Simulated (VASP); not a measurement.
# Na2PdF6 in VASP: single point with PBE

Aim: the single point of Na2PdF6 with PBE.

Everything below comes from runs of VASP 6.6.1. Logs are shortened: lines on timing, memory, paths and dates and some standing lists are left out, and cuts for length are marked.

## 1. The cell of the first run

The typed cell holds 9 atoms: a = 5.296 Å, b = 5.296 Å, c = 4.323 Å, α = 90.00°, β = 90.00°, γ = 120.00°.

## 2. Single point, PBE

The input, INCAR:

```
SYSTEM = Na2PdF6
PREC = Accurate ; ENCUT = 600
EDIFF = 1E-6 ; ISMEAR = 0
SIGMA = 0.1383 ; LREAL = .False.
LASPH = .True. ; NELM = 120
ALGO = Normal ; ISIF = 2
LWAVE = .False. ; LCHARG = .False.
GGA = PE ; NBANDS = 43
GGA_COMPAT = .False.
```

The input, KPOINTS:

```
regular mesh
0
Gamma
  4 4 4
  0 0 0
```

The input, POSCAR:

```
Na2PdF6
1.0
    5.2959110000      0.0000000000      0.0000000000
   -2.6479560000      4.5863960000      0.0000000000
    0.0000000000      0.0000000000      4.3232500000
F Pd Na
6 1 2
Direct
    0.1500000000      0.8500000000      0.2400000000
    0.1500000000      0.3000000000      0.2400000000
    0.7000000000      0.8500000000      0.2400000000
    0.8500000000      0.1500000000      0.7600000000
    0.3000000000      0.1500000000      0.7600000000
    0.8500000000      0.7000000000      0.7600000000
    0.0000000000      0.0000000000      0.0000000000
    0.6667000000      0.3333000000      0.7000000000
    0.3333000000      0.6667000000      0.3000000000
```

Potentials or basis: VASP PAW PBE potentials, release 64 (F, Pd, Na_pv).

Run with:

```bash
> cat potpaw_PBE.64/F/POTCAR potpaw_PBE.64/Pd/POTCAR potpaw_PBE.64/Na_pv/POTCAR > POTCAR
> mpirun -np 1 vasp_std > vasp.out
```

OUTCAR:

```text
SYSTEM = Na2PdF6
   PREC = Accurate
   ENCUT = 600
   EDIFF = 1E-6
   ISMEAR = 0
   LREAL = .False.
   LASPH = .True.
   NELM = 120
   ISIF = 2
   GGA = PE

 ion  position               nearest neighbor table
   1  0.150  0.850  0.240-   9 1.70   7 1.72
   2  0.150  0.300  0.240-   9 1.70   7 1.72
   3  0.700  0.850  0.240-   9 1.70   7 1.72
   4  0.850  0.150  0.760-   8 1.70   7 1.72
   5  0.300  0.150  0.760-   8 1.70   7 1.72
   6  0.850  0.700  0.760-   8 1.70   7 1.72
   7  0.000  0.000  0.000-   3 1.72   5 1.72   4 1.72   1 1.72   2 1.72   6 1.72
   8  0.667  0.333  0.700-   4 1.70   5 1.70   6 1.70
   9  0.333  0.667  0.300-   1 1.70   3 1.70   2 1.70

  LATTYP: Found a hexagonal cell.
 ALAT       =     5.2959110000
 C/A-ratio  =     0.8163373591

  Lattice vectors:

 A1 = (   5.2959110000,   0.0000000000,   0.0000000000)
 A2 = (  -2.6479560000,   4.5863960000,   0.0000000000)
 A3 = (   0.0000000000,   0.0000000000,   4.3232500000)

Analysis of symmetry for initial positions (statically):
=====================================================================
 Subroutine PRICEL returns:
 Original cell was already a primitive cell.

 Routine SETGRP: Setting up the symmetry group for a
 hexagonal supercell.

 Subroutine GETGRP returns: Found  4 space group operations
 (whereof  4 operations were pure point group operations)
 out of a pool of 24 trial point group operations.

The static configuration has the point symmetry C_2h.

Analysis of symmetry for dynamics (positions and initial velocities):
=====================================================================
 Subroutine PRICEL returns:
 Original cell was already a primitive cell.

 Routine SETGRP: Setting up the symmetry group for a
 hexagonal supercell.

 Subroutine GETGRP returns: Found  4 space group operations
 (whereof  4 operations were pure point group operations)
 out of a pool of 24 trial point group operations.

The dynamic configuration has the point symmetry C_2h.

 Subroutine INISYM returns: Found  4 space group operations
 (whereof  4 operations are pure point group operations),
 and found     1 'primitive' translations

----------------------------------------------------------------------------------------

                                     Primitive cell

  volume of cell :     105.0080

  direct lattice vectors                    reciprocal lattice vectors
     5.295911000  0.000000000  0.000000000     0.188824925  0.109018082  0.000000000
    -2.647956000  4.586396000  0.000000000     0.000000000  0.218036122  0.000000000
     0.000000000  0.000000000  4.323250000     0.000000000  0.000000000  0.231307465

  length of vectors
     5.295911000  5.295913448  4.323250000     0.218036223  0.218036122  0.231307465

  position of ions in fractional coordinates (direct lattice)
     0.150000000  0.850000000  0.240000000
     0.150000000  0.300000000  0.240000000
     0.700000000  0.850000000  0.240000000
     0.850000000  0.150000000  0.760000000
     0.300000000  0.150000000  0.760000000
     0.850000000  0.700000000  0.760000000
     0.000000000  0.000000000  0.000000000
     0.666700000  0.333300000  0.700000000
     0.333300000  0.666700000  0.300000000

  ion indices of the primitive-cell ions
   primitive index   ion index
                 1           1
                 2           2
                 3           3
                 4           4
                 5           5
                 6           6
                 7           7
                 8           8
                 9           9

----------------------------------------------------------------------------------------

 KPOINTS: regular mesh

Automatic generation of k-mesh.
 Grid dimensions read from file:
 generate k-points for:    4    4    4

 Generating k-lattice:

  Cartesian coordinates                     Fractional coordinates (reciprocal lattice)
     0.047206231  0.027254520  0.000000000     0.250000000  0.000000000  0.000000000
     0.000000000  0.054509031  0.000000000     0.000000000  0.250000000  0.000000000
     0.000000000  0.000000000  0.057826866     0.000000000  0.000000000  0.250000000

  Length of vectors
     0.054509056  0.054509031  0.057826866

  Shift w.r.t. Gamma in fractional coordinates (k-lattice)
     0.000000000  0.000000000  0.000000000

 Subroutine IBZKPT returns following result:
 ===========================================

 Found     24 irreducible k-points:

 Following reciprocal coordinates:
            Coordinates               Weight
  0.000000  0.000000  0.000000      1.000000
  0.250000  0.000000  0.000000      4.000000
 -0.250000  0.250000  0.000000      2.000000
  0.500000  0.000000  0.000000      2.000000
  0.500000  0.500000  0.000000      1.000000
  0.250000  0.250000  0.000000      2.000000
[... 16 lines left out ...]
  0.250000  0.250000  0.500000      2.000000
 -0.250000  0.500000  0.500000      4.000000
   k-points           NKPTS =     24   k-points in BZ     NKDIM =     24   number of bands    NBANDS=     43
   number of dos      NEDOS =    301   number of ions     NIONS =      9
   total plane-waves  NPLWV =  63504
   dimension x,y,z NGX =    42 NGY =   42 NGZ =   36
   dimension x,y,z NGXF=    84 NGYF=   84 NGZF=   72
   ions per type =               6   1   2
   NGX,Y,Z   is equivalent  to a cutoff of  13.18, 13.18, 13.84 a.u.
   NGXF,Y,Z  is equivalent  to a cutoff of  26.37, 26.37, 27.69 a.u.
 SYSTEM =  Na2PdF6
   PREC   = accura    normal or accurate (medium, high low for compatibility)
   ISTART =      0    job   : 0-new  1-cont  2-samecut
   ICHARG =      2    charge: 1-file 2-atom 10-const
   ISPIN  =      1    spin polarized calculation?
   LNONCOLLINEAR =      F non collinear calculations
   LSORBIT =      F    spin-orbit coupling
   LASPH  =      T    aspherical Exc in radial PAW
   ENCUT  =  600.0 eV  44.10 Ry    6.64 a.u.  10.58 10.58  8.63*2*pi/ulx,y,z
   NELM   =    120;   NELMIN=  2; NELMDL= -5     # of ELM steps
   EDIFF  = 0.1E-05   stopping-criterion for ELM
   LREAL  =      F    real-space projection
[... 7 lines left out ...]
   TEBEG  =    0.0;   TEEND  =   0.0 temperature during run
   PSTRESS=    0.0 pullay stress
   NELECT =      66.0000    total number of electrons
   NUPDOWN=      -1.0000    fix difference up-down
   EMIN   =  10.00;   EMAX   =-10.00  energy-range for DOS
   EFERMI =   0.00;   METHOD = LEGACY
   ISMEAR =     0;   SIGMA  =   0.14  broadening in eV -4-tet -1-fermi 0-gaus
   EFERMI_NEDOS =   21; number of points for ismear=-14 and -15
   IALGO  =     38    algorithm
   IMIX   =      4    mixing-type and parameters
     AMIX     =   0.40;   BMIX     =  1.00
     AMIX_MAG =   1.60;   BMIX_MAG =  1.00
  volume/ion in A,a.u.               =      11.67        78.74
  Fermi-wavevector in a.u.,A,eV,Ry     =   1.402325  2.650010 26.756059  1.966515
  Thomas-Fermi vector in A             =   2.525098
   LORBIT       =      0    0 simple, 1 ext, 2 COOP (PROOUT), +10 PAW based schemes
   GGA     = PE    functional components
   LHFCALC =     F    Hartree Fock is set to
   AEXX    =    0.0000 exact exchange contribution
   IVDW    =     0    specifies the selected vdW correction
   LEPSILON=     F    determine dielectric tensor
   LRPA    =     F    only Hartree local field effects (RPA)
 non-spin polarized calculation
 Gauss-broadening in eV      SIGMA  =   0.14
  energy-cutoff  :      600.00
  volume of cell :      105.01
 maximum number of plane-waves:      3521
   NGX = 21   NGY = 21   NGZ = 17

 number of electron      65.9999977 magnetization

 Free energy of the ion-electron system (eV)
  ---------------------------------------------------
  ext. energy  EPLUGINS =         0.00000000
  ---------------------------------------------------
  free energy    TOTEN  =       -25.97962666 eV

  energy without entropy =      -25.97962666  energy(sigma->0) =      -25.97962666

 E-fermi :   2.0178     XC(G=0):  -9.3656

 val. band max:        1.3978061151   @ k =   0.5000   0.0000   0.5000
 cond. band min:       5.1425262465   @ k =   0.5000   0.0000   0.5000
 fundamental gap:      3.7447201313
 Fermi energy:         2.0178038528

 k-point     1 :       0.0000    0.0000    0.0000
  band No.  band energies     occupation
      1     -22.6207      2.00000
      2     -22.5475      2.00000
      3     -22.5461      2.00000
      4     -22.2229      2.00000
      5     -22.2212      2.00000
      6     -21.4482      2.00000
[... 35 lines left out ...]
     42      14.9181      0.00000
     43      16.2215      0.00000

 k-point     2 :       0.2500    0.0000    0.0000
  band No.  band energies     occupation
      1     -22.8783      2.00000
      2     -22.5381      2.00000
      3     -22.4215      2.00000
      4     -22.2366      2.00000
      5     -21.9090      2.00000
      6     -21.6041      2.00000
[... 35 lines left out ...]
     42      15.1443      0.00000
     43      15.7836      0.00000

 k-point     3 :      -0.2500    0.2500    0.0000
  band No.  band energies     occupation
      1     -22.8789      2.00000
      2     -22.5370      2.00000
      3     -22.4224      2.00000
      4     -22.2354      2.00000
      5     -21.9101      2.00000
      6     -21.6038      2.00000
[... 35 lines left out ...]
     42      15.1448      0.00000
     43      15.7837      0.00000

 k-point     4 :       0.5000    0.0000    0.0000
  band No.  band energies     occupation
      1     -23.0224      2.00000
      2     -22.5282      2.00000
      3     -22.2517      2.00000
      4     -22.1360      2.00000
      5     -22.0478      2.00000
      6     -21.5665      2.00000
[... 863 lines left out ...]
     42      15.3713      0.00000
     43      15.3737      0.00000

 k-point    23 :       0.2500    0.2500    0.5000
  band No.  band energies     occupation
      1     -22.7880      2.00000
      2     -22.5765      2.00000
      3     -22.4727      2.00000
      4     -22.2871      2.00000
      5     -21.8164      2.00000
      6     -21.6120      2.00000
[... 35 lines left out ...]
     42      15.7434      0.00000
     43      16.3464      0.00000

 k-point    24 :      -0.2500    0.5000    0.5000
  band No.  band energies     occupation
      1     -22.7886      2.00000
      2     -22.5755      2.00000
      3     -22.4724      2.00000
      4     -22.2883      2.00000
      5     -21.8155      2.00000
      6     -21.6125      2.00000
[... 35 lines left out ...]
     42      15.7434      0.00000
     43      16.3558      0.00000

------------------------ aborting loop because EDIFF is reached ----------------------------------------

  FORCE on cell =-STRESS in cart. coord.  units (eV):
  Direction    XX          YY          ZZ          XY          YZ          ZX
  --------------------------------------------------------------------------------------
  -------------------------------------------------------------------------------------
  Total       57.5383850     57.5127093     31.7350875     -0.0222973     -0.0034322      0.0059447
  in kB      877.9012602    877.5095077    484.2032540     -0.3402044     -0.0523666      0.0907015
  external PRESSURE =     746.5380073 kB  Pullay stress =       0.0000000 kB

 VOLUME and BASIS-vectors are now :
 -----------------------------------------------------------------------------
  energy-cutoff  :      600.00
  volume of cell :      105.01
      direct lattice vectors                 reciprocal lattice vectors
     5.295911000  0.000000000  0.000000000     0.188824925  0.109018082  0.000000000
    -2.647956000  4.586396000  0.000000000     0.000000000  0.218036122  0.000000000
     0.000000000  0.000000000  4.323250000     0.000000000  0.000000000  0.231307465

 POSITION                                       TOTAL-FORCE (eV/Angst)
 -----------------------------------------------------------------------------------
     -1.45638      3.89844      1.03758         0.532141     -0.307232      2.767554
     -0.00000      1.37592      1.03758         0.000634      0.628107      2.770318
      1.45638      3.89844      1.03758        -0.543640     -0.314603      2.770318
      4.10433      0.68796      3.28567        -0.532141      0.307232     -2.767554
      1.19158      0.68796      3.28567         0.543640      0.314603     -2.770318
      2.64796      3.21048      3.28567        -0.000634     -0.628107     -2.770318
      0.00000      0.00000      0.00000         0.000000      0.000000      0.000000
      2.64822      1.52865      3.02628        -0.011061      0.006386     -3.129018
     -0.00027      3.05775      1.29697         0.011061     -0.006386      3.129018
 -----------------------------------------------------------------------------------
    total drift:                                0.000000     -0.000000      0.000000

  FREE ENERGIE OF THE ION-ELECTRON SYSTEM (eV)
  ---------------------------------------------------
  free  energy   TOTEN  =       -25.9796266627 eV

  energy  without entropy=      -25.9796266626  energy(sigma->0) =      -25.97962666
```

It took 2 min on 1 thread of Intel Xeon (Emerald Rapids), shared host; peak memory 0.3 GiB.

What came out:

| Item | Value |
| --- | --- |
| Free energy | -25.9796 eV |
| Pressure | 74.7 GPa |
| Largest force | 3.129 eV/Å |
| Band gap on the k mesh | 3.74 eV |

Forces in eV/Å, atoms in the order of the input:
```
F    0.532 -0.307  2.768
F    0.001  0.628  2.770
F   -0.544 -0.315  2.770
F   -0.532  0.307 -2.768
F    0.544  0.315 -2.770
F   -0.001 -0.628 -2.770
Pd   0.000  0.000  0.000
Na  -0.011  0.006 -3.129
Na   0.011 -0.006  3.129
```

Stress tensor (GPa, compression positive):
```
87.79 -0.03  0.01
-0.03 87.75 -0.01
 0.01 -0.01 48.42
```

Caveat: the stress differs along the axes, from 48 to 88 GPa; forces of over 1 eV/Å act on the atoms, so gaps and moduli don't describe the material at rest.
